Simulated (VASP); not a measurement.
# NiO (Fm-3m) in VASP: a series of runs

Runs on NiO. Level: PBE0. Tasks: single point.

All numbers are computed with VASP 6.6.1; they aren't measurements. Logs are shortened: lines on timing, memory, paths and dates and some standing lists are left out, and cuts for length are marked.

## 1. The cell of the first run

It takes space group Fm-3m (No. 225, cubic). Conventional cell: a = 4.144 Å, b = 4.144 Å, c = 4.144 Å, α = 90.00°, β = 90.00°, γ = 90.00°. Ni (site symmetry m-3m) has 6 O at 2.07 Å within 2.7 Å. O (site symmetry m-3m) has 6 Ni at 2.07 Å within 2.7 Å.

## 2. Single point, PBE0, collinear spin, ferromagnetic start

File POSCAR:

```
NiO
1.0
    0.0000000000      2.0719018797      2.0719018797
    2.0719018797      0.0000000000      2.0719018797
    2.0719018797      2.0719018797      0.0000000000
Ni O
1 1
Direct
    0.0000000000      0.0000000000      0.0000000000
    0.5000000000      0.5000000000      0.5000000000
```

File INCAR.step1:

```
PREC = Accurate
ENCUT = 520
EDIFF = 1E-5
ISMEAR = -1
SIGMA = 0.05
LREAL = F
LASPH = T
NELM = 150
ALGO = Normal
ISIF = 2
LWAVE = T
LCHARG = F
ISPIN = 2
MAGMOM = 1 0
LORBIT = 11
LMAXMIX = 4
GGA = PE
NBANDS = 19
```

File INCAR.step2:

```
PREC = Accurate
ENCUT = 520
EDIFF = 1E-7
ISMEAR = -1
SIGMA = 0.05
LREAL = F
LASPH = T
NELM = 150
ALGO = Normal
ISIF = 2
LWAVE = F
LCHARG = F
ISPIN = 2
MAGMOM = 1 0
LORBIT = 11
LMAXMIX = 4
GGA = PE
LHFCALC = T
AEXX = 0.25
PRECFOCK = Normal
ISTART = 1
NBANDS = 19
```

File KPOINTS:

```
regular mesh
0
Gamma
  6 6 6
```

Potentials or basis: VASP PAW PBE potentials, release 64 (Ni, O).

On the command line:

```bash
cat potpaw_PBE.64/Ni/POTCAR potpaw_PBE.64/O/POTCAR > POTCAR
cp INCAR.step1 INCAR
mpirun -np 1 vasp_std > vasp.out
cp INCAR.step2 INCAR
mpirun -np 1 vasp_std > vasp.out
```

OUTCAR:

```text
PREC = Accurate
   ENCUT = 520
   EDIFF = 1E-7
   ISMEAR = -1
   LREAL = F
   LASPH = T
   NELM = 150
   ISIF = 2
   ISPIN = 2
   LORBIT = 11
   GGA = PE
   LHFCALC = T
   AEXX = 0.25
   PRECFOCK = Normal
   ISTART = 1

 ion  position               nearest neighbor table
   1  0.000  0.000  0.000-   2 2.07   2 2.07   2 2.07   2 2.07   2 2.07   2 2.07
   2  0.500  0.500  0.500-   1 2.07   1 2.07   1 2.07   1 2.07   1 2.07   1 2.07

  LATTYP: Found a face centered cubic cell.
 ALAT       =     4.1438037594

  Lattice vectors:

 A1 = (   0.0000000000,   2.0719018797,   2.0719018797)
 A2 = (   2.0719018797,   0.0000000000,   2.0719018797)
 A3 = (   2.0719018797,   2.0719018797,   0.0000000000)

Analysis of symmetry for initial positions (statically):
=====================================================================
 Subroutine PRICEL returns:
 Original cell was already a primitive cell.

 Routine SETGRP: Setting up the symmetry group for a
 face centered cubic supercell.

 Subroutine GETGRP returns: Found 48 space group operations
 (whereof 48 operations were pure point group operations)
 out of a pool of 48 trial point group operations.

The static configuration has the point symmetry O_h .

Analysis of symmetry for dynamics (positions and initial velocities):
=====================================================================
 Subroutine PRICEL returns:
 Original cell was already a primitive cell.

 Routine SETGRP: Setting up the symmetry group for a
 face centered cubic supercell.

 Subroutine GETGRP returns: Found 48 space group operations
 (whereof 48 operations were pure point group operations)
 out of a pool of 48 trial point group operations.

The dynamic configuration has the point symmetry O_h .

Analysis of structural, dynamic, and magnetic symmetry:
=====================================================================
 Subroutine PRICEL returns:
 Original cell was already a primitive cell.

 Routine SETGRP: Setting up the symmetry group for a
 face centered cubic supercell.

 Subroutine GETGRP returns: Found 48 space group operations
 (whereof 48 operations were pure point group operations)
 out of a pool of 48 trial point group operations.

The overall configuration has the point symmetry O_h .

 Subroutine INISYM returns: Found 48 space group operations
 (whereof 48 operations are pure point group operations),
 and found     1 'primitive' translations

----------------------------------------------------------------------------------------

                                     Primitive cell

  volume of cell :      17.7884

  direct lattice vectors                    reciprocal lattice vectors
     0.000000000  2.071901880  2.071901880    -0.241324169  0.241324169  0.241324169
     2.071901880  0.000000000  2.071901880     0.241324169 -0.241324169  0.241324169
     2.071901880  2.071901880  0.000000000     0.241324169  0.241324169 -0.241324169

  length of vectors
     2.930111738  2.930111738  2.930111738     0.417985722  0.417985722  0.417985722

  position of ions in fractional coordinates (direct lattice)
     0.000000000  0.000000000  0.000000000
     0.500000000  0.500000000  0.500000000

  ion indices of the primitive-cell ions
   primitive index   ion index
                 1           1
                 2           2

----------------------------------------------------------------------------------------

 KPOINTS: regular mesh

Automatic generation of k-mesh.
 Grid dimensions read from file:
 generate k-points for:    6    6    6

 Generating k-lattice:

  Cartesian coordinates                     Fractional coordinates (reciprocal lattice)
    -0.040220695  0.040220695  0.040220695     0.166666667  0.000000000  0.000000000
     0.040220695 -0.040220695  0.040220695     0.000000000  0.166666667  0.000000000
     0.040220695  0.040220695 -0.040220695     0.000000000  0.000000000  0.166666667

  Length of vectors
     0.069664287  0.069664287  0.069664287

  Shift w.r.t. Gamma in fractional coordinates (k-lattice)
     0.000000000  0.000000000  0.000000000

 Subroutine IBZKPT returns following result:
 ===========================================

 Found     16 irreducible k-points:

 Following reciprocal coordinates:
            Coordinates               Weight
  0.000000  0.000000  0.000000      1.000000
  0.166667  0.000000  0.000000      8.000000
  0.333333  0.000000  0.000000      8.000000
  0.500000  0.000000  0.000000      4.000000
  0.166667  0.166667  0.000000      6.000000
  0.333333  0.166667  0.000000     24.000000
[... 8 lines left out ...]
 -0.333333  0.333333  0.166667     24.000000
 -0.333333  0.500000  0.166667     12.000000
   k-points           NKPTS =     16   k-points in BZ     NKDIM =    216   number of bands    NBANDS=     19
   number of dos      NEDOS =    301   number of ions     NIONS =      2
   total plane-waves  NPLWV =  13824
   dimension x,y,z NGX =    24 NGY =   24 NGZ =   24
   dimension x,y,z NGXF=    48 NGYF=   48 NGZF=   48
   ions per type =               1   1
   NGX,Y,Z   is equivalent  to a cutoff of  13.62, 13.62, 13.62 a.u.
   NGXF,Y,Z  is equivalent  to a cutoff of  27.23, 27.23, 27.23 a.u.
 SYSTEM =  unknown system
   PREC   = accura    normal or accurate (medium, high low for compatibility)
   ISTART =      1    job   : 0-new  1-cont  2-samecut
   ICHARG =      0    charge: 1-file 2-atom 10-const
   ISPIN  =      2    spin polarized calculation?
   LNONCOLLINEAR =      F non collinear calculations
   LSORBIT =      F    spin-orbit coupling
   LASPH  =      T    aspherical Exc in radial PAW
   ENCUT  =  520.0 eV  38.22 Ry    6.18 a.u.   5.45  5.45  5.45*2*pi/ulx,y,z
   NELM   =    150;   NELMIN=  2; NELMDL=  0     # of ELM steps
   EDIFF  = 0.1E-06   stopping-criterion for ELM
   LREAL  =      F    real-space projection
   EDIFFG = 0.1E-05   stopping-criterion for IOM
   NSW    =      0    number of steps for IOM
   IBRION =     -1    ionic relax: 0-MD 1-quasi-New 2-CG
   NFREE  =      0    steps in history (QN), initial steepest desc. (CG)
   ISIF   =      2    stress and relaxation
   ISYM   =      3    0-nonsym 1-usesym 2-fastsym
   POTIM  = 0.5000    time-step for ionic-motion
   TEBEG  =    0.0;   TEEND  =   0.0 temperature during run
   PSTRESS=    0.0 pullay stress
   NELECT =      16.0000    total number of electrons
   NUPDOWN=      -1.0000    fix difference up-down
   EMIN   =  10.00;   EMAX   =-10.00  energy-range for DOS
   EFERMI =   0.00;   METHOD = LEGACY
   ISMEAR =    -1;   SIGMA  =   0.05  broadening in eV -4-tet -1-fermi 0-gaus
   EFERMI_NEDOS =   21; number of points for ismear=-14 and -15
   IALGO  =     38    algorithm
   IMIX   =      1    mixing-type and parameters
     AMIX     =   0.40;   BMIX     =  1.00
     AMIX_MAG =   1.60;   BMIX_MAG =  1.00
  volume/ion in A,a.u.               =       8.89        60.02
  Fermi-wavevector in a.u.,A,eV,Ry     =   1.580286  2.986307 33.977874  2.497303
  Thomas-Fermi vector in A             =   2.680536
   LORBIT       =     11    0 simple, 1 ext, 2 COOP (PROOUT), +10 PAW based schemes
   GGA     = PE    functional components
   LHFCALC =     T    Hartree Fock is set to
   PRECFOCK=normal    Normal, Fast or Accurate (Low or Medium for compatibility)
   ENCUT4O =  -1.0   cutoff for four orbital integrals eV
   NKREDX  =     1    reduce k-point grid by
   NKREDY  =     1    reduce k-point grid by
   NKREDZ  =     1    reduce k-point grid by
   AEXX    =    0.2500 exact exchange contribution
   HFSCREEN=    0.0000 screening length (either q_TF or 0.3 A-1)
   HFSCREENC=   0.0000 screening length for correlation (either q_TF or 0.3 A-1)
   ENCUTFOCK=  -1.0 apply spherical cutoff to Coloumb kernel
   IVDW    =     0    specifies the selected vdW correction
   LEPSILON=     F    determine dielectric tensor
   LRPA    =     F    only Hartree local field effects (RPA)
 spin polarized calculation
  energy-cutoff  :      520.00
  volume of cell :       17.79
 maximum number of plane-waves:       531
 NGX is ok and might be reduce to    24

 number of electron      15.9999991 magnetization       1.9993725

 Free energy of the ion-electron system (eV)
  ---------------------------------------------------
  ext. energy  EPLUGINS =         0.00000000
  ---------------------------------------------------
  free energy    TOTEN  =       -17.41745858 eV

  energy without entropy =      -17.41745858  energy(sigma->0) =      -17.41745858

 E-fermi :   7.3637     XC(G=0): -10.0297

 val. band max:        6.3636383240   @ k =   0.5000   0.0000   0.0000
 cond. band min:      10.0449835744   @ k =   0.0000   0.0000   0.0000
 fundamental gap:      3.6813452505
 Fermi energy:         7.3636577440

 spin component 1

 k-point     1 :       0.0000    0.0000    0.0000
  band No.  band energies     occupation
      1     -15.2478      1.00000
      2       1.2598      1.00000
      3       1.2598      1.00000
      4       2.1527      1.00000
      5       2.1529      1.00000
      6       2.1529      1.00000
[... 11 lines left out ...]
     18      35.8207      0.00000
     19      35.8208      0.00000
[... 312 lines left out ...]
      2      -0.3780      1.00000
      3      -0.1552      1.00000
      4       0.4211      1.00000
      5       2.0990      1.00000
      6       3.0930      1.00000
[... 11 lines left out ...]
     18      42.9423      0.00000
     19      45.7953      0.00000
 Fermi energy:         7.3636577440

 spin component 2

 k-point     1 :       0.0000    0.0000    0.0000
  band No.  band energies     occupation
      1     -14.7090      1.00000
      2       3.3164      1.00000
      3       3.3169      1.00000
      4       3.3170      1.00000
      5       4.6691      1.00000
      6       4.6691      1.00000
[... 11 lines left out ...]
     18      37.1357      0.00000
     19      37.1359      0.00000
[... 313 lines left out ...]
      3       1.1348      1.00000
      4       1.9913      1.00000
      5       4.1164      1.00000
      6       4.3999      1.00000
[... 11 lines left out ...]
     18      43.2100      0.00000
     19      46.1869      0.00000

------------------------ aborting loop because EDIFF is reached ----------------------------------------

  FORCE on cell =-STRESS in cart. coord.  units (eV):
  Direction    XX          YY          ZZ          XY          YZ          ZX
  --------------------------------------------------------------------------------------
  -------------------------------------------------------------------------------------
  Total        0.9106547      0.9106547      0.9106547      0.0000000      0.0000000      0.0000000
  in kB       82.0213243     82.0213243     82.0213243      0.0000000      0.0000000      0.0000000
  external PRESSURE =      82.0213243 kB  Pullay stress =       0.0000000 kB

 VOLUME and BASIS-vectors are now :
 -----------------------------------------------------------------------------
  energy-cutoff  :      520.00
  volume of cell :       17.79
      direct lattice vectors                 reciprocal lattice vectors
     0.000000000  2.071901880  2.071901880    -0.241324169  0.241324169  0.241324169
     2.071901880  0.000000000  2.071901880     0.241324169 -0.241324169  0.241324169
     2.071901880  2.071901880  0.000000000     0.241324169  0.241324169 -0.241324169

 POSITION                                       TOTAL-FORCE (eV/Angst)
 -----------------------------------------------------------------------------------
      0.00000      0.00000      0.00000         0.000000     -0.000000      0.000000
      2.07190      2.07190      2.07190        -0.000000      0.000000     -0.000000
 -----------------------------------------------------------------------------------
    total drift:                               -0.000000     -0.000000     -0.000000

  FREE ENERGIE OF THE ION-ELECTRON SYSTEM (eV)
  ---------------------------------------------------
  free  energy   TOTEN  =       -17.4174585803 eV

  energy  without entropy=      -17.4174585802  energy(sigma->0) =      -17.41745858

 total charge

# of ion       s       p       d       tot
------------------------------------------
    1        0.339   0.446   8.158   8.943
    2        1.550   3.531   0.000   5.081
--------------------------------------------------
tot          1.889   3.976   8.158  14.024

 magnetization (x)

# of ion       s       p       d       tot
------------------------------------------
    1        0.006   0.007   1.724   1.737
    2        0.028   0.205   0.000   0.233
--------------------------------------------------
tot          0.034   0.212   1.724   1.970
```

Wall time 38 min (1 thread of AMD EPYC 9R45 (Zen 5), shared host); peak memory 0.14 GiB.

What came out:

- Free energy: -17.4175 eV
- Pressure: 8.2 GPa
- Band gap on the k mesh: 3.68 eV (least direct gap 4.77 eV)
- Net moment: 2.00 μB per cell
- Site moments: Ni +1.74; O +0.23 μB
- Valence electrons inside the program's atomic spheres: Ni 8.94; O 5.08

Caveat: the k points lie up to 0.44 Å⁻¹ apart; the PAW data sets were made with another functional, which shifts forces and pressure a little; a cell with one magnetic atom can't hold antiferromagnetic order, which such compounds often take.

## 3. Single point, PBE0, collinear spin, ferromagnetic start

This run uses another cell than the first one, of 9.08 Å³/atom.

File POSCAR:

```
NiO
1.0
    0.0000000000      2.0859016414      2.0859016414
    2.0859016414      0.0000000000      2.0859016414
    2.0859016414      2.0859016414      0.0000000000
Ni O
1 1
Direct
    0.0000000000      0.0000000000      0.0000000000
    0.5000000000      0.5000000000      0.5000000000
```

File INCAR.step1:

```
ALGO = Normal ; EDIFF = 1E-5
ENCUT = 520 ; GGA = PE
ISIF = 2 ; ISMEAR = -1
ISPIN = 2 ; LASPH = True
LCHARG = False ; LMAXMIX = 4
LORBIT = 11 ; LREAL = False
LWAVE = True ; MAGMOM = 1 0
NBANDS = 19 ; NELM = 150
PREC = Accurate ; SIGMA = 0.05
```

File INCAR.step2:

```
AEXX = 0.25 ; ALGO = Normal
EDIFF = 1E-6 ; ENCUT = 520
GGA = PE ; ISIF = 2
ISMEAR = -1 ; ISPIN = 2
ISTART = 1 ; LASPH = True
LCHARG = False ; LHFCALC = True
LMAXMIX = 4 ; LORBIT = 11
LREAL = False ; LWAVE = False
MAGMOM = 1 0 ; NBANDS = 19
NELM = 150 ; PREC = Accurate
PRECFOCK = Normal ; SIGMA = 0.05
```

File KPOINTS:

```
k-points
0
Gamma
  6 6 6
```

Potentials or basis: VASP PAW PBE potentials, release 64 (Ni, O).

On the command line:

```bash
cat potpaw_PBE.64/Ni/POTCAR potpaw_PBE.64/O/POTCAR > POTCAR
cp INCAR.step1 INCAR
mpirun -np 1 vasp_std > vasp.out
cp INCAR.step2 INCAR
mpirun -np 1 vasp_std > vasp.out
```

Run time: 31 min. Hardware: 1 thread of AMD EPYC 9R45 (Zen 5), shared host; peak memory 0.14 GiB.

The run converged. Its results:

```
Free energy                                           : -17.4308 eV
Pressure                                              : 3.7 GPa
Band gap on the k mesh                                : 3.74 eV (least direct gap 4.78 eV)
Net moment                                            : 2.00 μB per cell
Site moments                                          : Ni +1.74; O +0.23 μB
Valence electrons inside the program's atomic spheres : Ni 8.90; O 5.07
```

Levels at points of the mesh, in eV from the valence-band top:
Spin up:
| k point | band 7 | band 8 | band 9 | band 10 | band 11 | band 12 |
| --- | --- | --- | --- | --- | --- | --- |
| (0.00, 0.00, 0.00) | -2.36 | -2.36 | -2.36 | 4.42 | 20.87 | 21.97 |
| (0.50, 0.00, 0.00) | -2.61 | 0.00 | 0.00 | 8.44 | 13.65 | 17.15 |
| (0.50, 0.50, 0.00) | -3.85 | -3.23 | -3.23 | 9.16 | 14.15 | 14.83 |
Spin down:
```csv
k point,band 4,band 5,band 6,band 7,band 8,band 9,band 10,band 11
"(0.00, 0.00, 0.00)",-2.98,-1.58,-1.58,-1.58,3.74,3.74,4.89,20.76
"(0.50, 0.00, 0.00)",-4.18,-1.77,-1.77,-1.42,6.77,6.77,8.65,14.31
"(0.50, 0.50, 0.00)",-3.18,-3.18,-1.95,-1.95,4.33,5.00,9.73,14.61
```

Caveat: the k points lie up to 0.43 Å⁻¹ apart; the PAW data sets were made with another functional, which shifts forces and pressure a little; a cell with one magnetic atom can't hold antiferromagnetic order, which such compounds often take. A k mesh can miss the band edges.

## 4. Single point, PBE0, collinear spin, ferromagnetic start

This run uses another cell than the first one, of 9.08 Å³/atom.

POSCAR is that of step 3.

File INCAR.step1:

```
SYSTEM = NiO
PREC = Accurate ; ENCUT = 520
EDIFF = 1E-5 ; ISMEAR = -1
SIGMA = 0.05 ; LREAL = .FALSE.
LASPH = .TRUE. ; NELM = 150
ALGO = Normal ; ISIF = 2
LWAVE = .TRUE. ; ISPIN = 2
MAGMOM = 1 0 ; LORBIT = 11
LMAXMIX = 4 ; NBANDS = 19
GGA = PE ; KPAR = 4
```

File INCAR.step2:

```
SYSTEM = NiO
PREC = Accurate ; ENCUT = 520
EDIFF = 1E-6 ; ISMEAR = -1
SIGMA = 0.05 ; LREAL = .FALSE.
LASPH = .TRUE. ; NELM = 150
ALGO = Normal ; ISIF = 2
LWAVE = .FALSE. ; LCHARG = .TRUE.
ISPIN = 2 ; MAGMOM = 1 0
LORBIT = 11 ; LMAXMIX = 4
GGA = PE ; LHFCALC = .TRUE.
AEXX = 0.25 ; PRECFOCK = Normal
LVHAR = .TRUE. ; NBANDS = 19
ISTART = 1 ; KPAR = 4
```

File KPOINTS:

```
regular mesh
0
G
  8 8 8
  0 0 0
```

On the command line:

```bash
cat potpaw_PBE.64/Ni/POTCAR potpaw_PBE.64/O/POTCAR > POTCAR
cp INCAR.step1 INCAR
mpirun -np 4 vasp_std > vasp.out
cp INCAR.step2 INCAR
mpirun -np 4 vasp_std > vasp.out
```

Wall time 72 min (4 MPI ranks of Intel Xeon Platinum 8259CL at 2.50GHz (Skylake/Cascade Lake), shared host); peak memory 0.17 GiB.

The run converged. Its results:

```yaml
Free_energy: -17.4220 eV
Pressure: 3.7 GPa
Band_gap_on_the_k_mesh: 3.73 eV (least direct gap 4.87 eV)
Net_moment: 2.00 μB per cell
Site_moments: Ni +1.74; O +0.23 μB
Valence_electrons_inside_the_program's_atomic_spheres: Ni 8.90; O 5.07
```

Levels at points of the mesh, in eV from the valence-band top:
Spin up:
| k point | band 6 | band 7 | band 8 | band 9 | band 10 | band 11 | band 12 | band 13 |
| --- | --- | --- | --- | --- | --- | --- | --- | --- |
| (0.00, 0.00, 0.00) | -4.15 | -2.35 | -2.35 | -2.35 | 4.41 | 20.86 | 21.97 | 21.97 |
| (0.50, 0.00, 0.00) | -3.56 | -2.62 | 0.00 | 0.00 | 8.43 | 13.64 | 17.15 | 17.15 |
| (0.50, 0.50, 0.00) | -3.85 | -3.85 | -3.23 | -3.23 | 9.15 | 14.15 | 14.82 | 20.29 |
Spin down:
```csv
k point,band 5,band 6,band 7,band 8,band 9,band 10
"(0.00, 0.00, 0.00)",-1.58,-1.58,-1.58,3.73,3.74,4.87
"(0.50, 0.00, 0.00)",-1.77,-1.77,-1.42,6.77,6.77,8.65
"(0.50, 0.50, 0.00)",-3.19,-1.95,-1.95,4.32,4.99,9.72
```

Caveat: the cell stands under pressure; the PAW data sets were made with another functional, which shifts forces and pressure a little; a cell with one magnetic atom can't hold antiferromagnetic order, which such compounds often take. A k mesh can miss the band edges.

## 5. Summary

```tsv
cell	k mesh	gap on the mesh (eV)	pressure (GPa)	moment (μB)
a = 2.930 Å, angles 60.0°, 2 atoms	6 × 6 × 6	3.68	8.2	2.00
a = 2.950 Å, angles 60.0°, 2 atoms	6 × 6 × 6	3.74	3.7	2.00
a = 2.950 Å, angles 60.0°, 2 atoms	8 × 8 × 8	3.73	3.7	2.00
```

Alike in all rows: task single point; level PBE0; potentials or basis VASP PAW PBE potentials, release 64 (Ni, O); spin collinear, ferromagnetic start; cutoff (eV) 520; smearing fermi-dirac 0.05 eV.

Caveats: some runs use coarse meshes; the PAW data sets were made with another functional, which shifts forces and pressure a little; a cell with one magnetic atom can't hold antiferromagnetic order, which such compounds often take; the cell stands under pressure (at least some runs).

Total energies depend on the potentials used, so only differences within one code and one set of settings carry meaning.
